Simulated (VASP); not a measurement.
Crystal: Ba2N.

```
CELL_PARAMETERS angstrom
2.01450 1.16307 7.47500
-2.01450 1.16307 7.47500
0.00000 -2.32614 7.47500
ATOMIC_POSITIONS crystal
Ba 0.26647 0.26647 0.26647
Ba 0.73353 0.73353 0.73353
N 0.00000 0.00000 0.00000
```

```yaml
Program: VASP 6.6.1
Task: relaxation of cell and atoms
Functional: PBEsol
Potentials_or_basis: VASP PAW PBE potentials, release 64 (Ba_sv, N)
Cutoff: 600 eV
k_mesh: 7 × 7 × 7
Occupations: methfessel-paxton, width 0.05 eV
Spin: no spin polarisation
```

At the start: pressure -1.2 GPa; volume 35.03 Å³/atom.

Problem. Where does the relaxation end?

Solution. Over 12 steps the energy falls by 6.9 meV/atom and the volume is 33.98 Å³/atom (-3.0 %); space group R-3m (No. 166, to 0.1 Å) before and after.

The path:
| step | energy change (eV) | largest force (eV/Å) | pressure (GPa) | volume (Å³) |
| --- | --- | --- | --- | --- |
| 1 | 0.0000 | 0.1860 | -1.15 | 105.08 |
| 2 | -0.0165 | 0.0806 | 0.17 | 101.30 |
| 3 | -0.0165 | 0.0647 | 0.09 | 101.50 |
| 4 | -0.0193 | 0.0017 | 0.05 | 101.32 |
| 5 | -0.0199 | 0.0451 | 0.02 | 101.19 |
| 6 | -0.0199 | 0.0431 | 0.03 | 101.19 |
| 7 | -0.0201 | 0.0332 | 0.03 | 101.27 |
| 8 | -0.0205 | 0.0040 | 0.07 | 101.50 |
| 9 | -0.0202 | 0.0543 | 0.15 | 101.96 |
| 10 | -0.0206 | 0.0129 | 0.09 | 101.63 |
| 11 | -0.0206 | 0.0098 | -0.04 | 102.07 |
| 12 | -0.0207 | 0.0028 | 0.00 | 101.94 |

Final structure:
```xyz
3
Lattice="1.9724 1.1387 7.5642 -1.9724 1.1387 7.5642 0.0000 -2.2775 7.5642" Properties=species:S:1:pos:R:3 pbc="T T T"
Ba    0.0000    0.0000    6.0658
Ba    0.0000    0.0000   16.6268
N     0.0000    0.0000    0.0000
```

Caveat: the PAW data sets were made with another functional, which shifts forces and pressure a little.

The PBEsol cell relaxation behind this (3 atoms in its input) needed 44 min of wall time on one MPI rank of AMD EPYC 7R43 (Zen 3). The command was `mpirun -np 1 vasp_std > vasp.out`. The host was shared, so the time is rough.
